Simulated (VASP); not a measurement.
# BaZrO3 in VASP: notebook, part 2 of 3

VASP 6.6.1.

**3. Single point, PBE (equal strain along all axes, cell held: -1.5 %)**

INCAR reads:

```
PREC = Accurate ; ENCUT = 1340
EDIFF = 1E-6 ; ISMEAR = 0
SIGMA = 0.02 ; LREAL = False
LASPH = True ; NELM = 120
ALGO = Normal ; ISIF = 2
LWAVE = False ; LCHARG = False
GGA = PE ; NBANDS = 28
GGA_COMPAT = False
```

KPOINTS reads:

```
regular mesh
0
Gamma
  6 6 6
```

POSCAR reads:

```
BaZrO3
1.0
    4.1634096475      0.0000000000      0.0000000000
    0.0000000000      4.1634096475      0.0000000000
    0.0000000000      0.0000000000      4.1634096475
Ba Zr O
1 1 3
Direct
    0.0000000000      0.0000000000      0.0000000000
    0.5000000000      0.5000000000      0.5000000000
    0.5000000000      0.0000000000      0.5000000000
    0.5000000000      0.5000000000      0.0000000000
    0.0000000000      0.5000000000      0.5000000000
```

Potentials or basis: VASP PAW PBE potentials, release 64 (Ba_sv, Zr_sv, O_h).

Launch:

```
$ cat potpaw_PBE.64/Ba_sv/POTCAR potpaw_PBE.64/Zr_sv/POTCAR potpaw_PBE.64/O_h/POTCAR > POTCAR
$ mpirun -np 1 vasp_std > vasp.out
```

OUTCAR:

```text
PREC = Accurate
   ENCUT = 1340
   EDIFF = 1E-6
   ISMEAR = 0
   LREAL = False
   LASPH = True
   NELM = 120
   ISIF = 2
   GGA = PE

 ion  position               nearest neighbor table
   1  0.000  0.000  0.000-   3 2.94   4 2.94   5 2.94   3 2.94   5 2.94   4 2.94   5 2.94   5 2.94
                             3 2.94   4 2.94   3 2.94   4 2.94   2 3.61   2 3.61   2 3.61   2 3.61
   2  0.500  0.500  0.500-   3 2.08   4 2.08   5 2.08   4 2.08   3 2.08   5 2.08   1 3.61   1 3.61
                             1 3.61   1 3.61   1 3.61   1 3.61   1 3.61   1 3.61
   3  0.500  0.000  0.500-   2 2.08   2 2.08   1 2.94   1 2.94   1 2.94   1 2.94
   4  0.500  0.500  0.000-   2 2.08   2 2.08   1 2.94   1 2.94   1 2.94   1 2.94
   5  0.000  0.500  0.500-   2 2.08   2 2.08   1 2.94   1 2.94   1 2.94   1 2.94

  LATTYP: Found a simple cubic cell.
 ALAT       =     4.1634096475

  Lattice vectors:

 A1 = (   4.1634096475,   0.0000000000,   0.0000000000)
 A2 = (   0.0000000000,   4.1634096475,   0.0000000000)
 A3 = (   0.0000000000,   0.0000000000,   4.1634096475)

Analysis of symmetry for initial positions (statically):
=====================================================================
 Subroutine PRICEL returns:
 Original cell was already a primitive cell.

 Routine SETGRP: Setting up the symmetry group for a
 simple cubic supercell.

 Subroutine GETGRP returns: Found 48 space group operations
 (whereof 48 operations were pure point group operations)
 out of a pool of 48 trial point group operations.

The static configuration has the point symmetry O_h .

Analysis of symmetry for dynamics (positions and initial velocities):
=====================================================================
 Subroutine PRICEL returns:
 Original cell was already a primitive cell.

 Routine SETGRP: Setting up the symmetry group for a
 simple cubic supercell.

 Subroutine GETGRP returns: Found 48 space group operations
 (whereof 48 operations were pure point group operations)
 out of a pool of 48 trial point group operations.

The dynamic configuration has the point symmetry O_h .

[... 121 lines left out ...]
  Fermi-wavevector in a.u.,A,eV,Ry     =   1.344763  2.541233 24.604598  1.808387
  Thomas-Fermi vector in A             =   2.472730
   LORBIT       =      0    0 simple, 1 ext, 2 COOP (PROOUT), +10 PAW based schemes
   GGA     = PE    functional components
   LHFCALC =     F    Hartree Fock is set to
   AEXX    =    0.0000 exact exchange contribution
   IVDW    =     0    specifies the selected vdW correction
   LEPSILON=     F    determine dielectric tensor
   LRPA    =     F    only Hartree local field effects (RPA)
 non-spin polarized calculation
 Gauss-broadening in eV      SIGMA  =   0.02
  energy-cutoff  :     1340.00
  volume of cell :       72.17
 maximum number of plane-waves:      8121
 NGX is ok and might be reduce to    50
   NGX = 25   NGY = 25   NGZ = 25

 number of electron      40.0000001 magnetization

 Free energy of the ion-electron system (eV)
  ---------------------------------------------------
  ext. energy  EPLUGINS =         0.00000000
  ---------------------------------------------------
  free energy    TOTEN  =       -41.64812549 eV

  energy without entropy =      -41.64812549  energy(sigma->0) =      -41.64812549

 E-fermi :   4.3578     XC(G=0): -10.8761

 val. band max:        4.2493406166   @ k =   0.5000   0.5000   0.5000
 cond. band min:       7.4873060280   @ k =   0.0000   0.0000   0.0000
 fundamental gap:      3.2379654115
 Fermi energy:         4.3577969702

 k-point     1 :       0.0000    0.0000    0.0000
  band No.  band energies     occupation
      1     -42.6405      2.00000
      2     -21.0012      2.00000
      3     -20.8302      2.00000
      4     -20.8302      2.00000
      5     -20.8302      2.00000
      6     -12.1511      2.00000
[... 609 lines left out ...]
     27      13.5297      0.00000
     28      13.5297      0.00000

------------------------ aborting loop because EDIFF is reached ----------------------------------------

  FORCE on cell =-STRESS in cart. coord.  units (eV):
  Direction    XX          YY          ZZ          XY          YZ          ZX
  --------------------------------------------------------------------------------------
  -------------------------------------------------------------------------------------
  Total        3.8489677      3.8489677      3.8489677     -0.0000000     -0.0000000     -0.0000000
  in kB       85.4490850     85.4490850     85.4490850     -0.0000000     -0.0000000     -0.0000000
  external PRESSURE =      85.4490850 kB  Pullay stress =       0.0000000 kB

 VOLUME and BASIS-vectors are now :
 -----------------------------------------------------------------------------
  energy-cutoff  :     1340.00
  volume of cell :       72.17
      direct lattice vectors                 reciprocal lattice vectors
     4.163409647  0.000000000  0.000000000     0.240187751  0.000000000  0.000000000
     0.000000000  4.163409647  0.000000000     0.000000000  0.240187751  0.000000000
     0.000000000  0.000000000  4.163409647     0.000000000  0.000000000  0.240187751

 POSITION                                       TOTAL-FORCE (eV/Angst)
 -----------------------------------------------------------------------------------
      0.00000      0.00000      0.00000         0.000000      0.000000      0.000000
      2.08170      2.08170      2.08170         0.000000      0.000000      0.000000
      2.08170      0.00000      2.08170         0.000000      0.000000      0.000000
      2.08170      2.08170      0.00000         0.000000      0.000000      0.000000
      0.00000      2.08170      2.08170         0.000000      0.000000      0.000000
 -----------------------------------------------------------------------------------
    total drift:                                0.000000     -0.000000      0.000000

  FREE ENERGIE OF THE ION-ELECTRON SYSTEM (eV)
  ---------------------------------------------------
  free  energy   TOTEN  =       -41.6481254930 eV

  energy  without entropy=      -41.6481254930  energy(sigma->0) =      -41.64812549
```

stdout:

```text
POSCAR found type information on POSCAR BaZrO
 POSCAR found :  3 types and       5 ions
 scaLAPACK will be used
 LDA part: xc-table for (Slater+PW92), standard interpolation
 POSCAR, INCAR and KPOINTS ok, starting setup
 FFT: planning ... GRIDC
 FFT: planning ... GRID_SOFT
 FFT: planning ... GRID
 WAVECAR not read
 entering main loop
```

Wall time 2 min (1 thread of Intel Xeon Platinum 8488C (Sapphire Rapids), shared host); peak memory 0.45 GiB.

What came out:

- Free energy: -41.6481 eV
- Pressure: 8.5 GPa
- Band gap on the k mesh: 3.24 eV (least direct gap 3.44 eV)

Caveat: the cell differs from its parent crystal (equal strain along all axes, cell held: -1.5 %); the cell stands under pressure; spin-orbit coupling is left out, which moves the levels of the heavy elements. A k mesh can miss the band edges.

(Continued in part 3 of 3.)
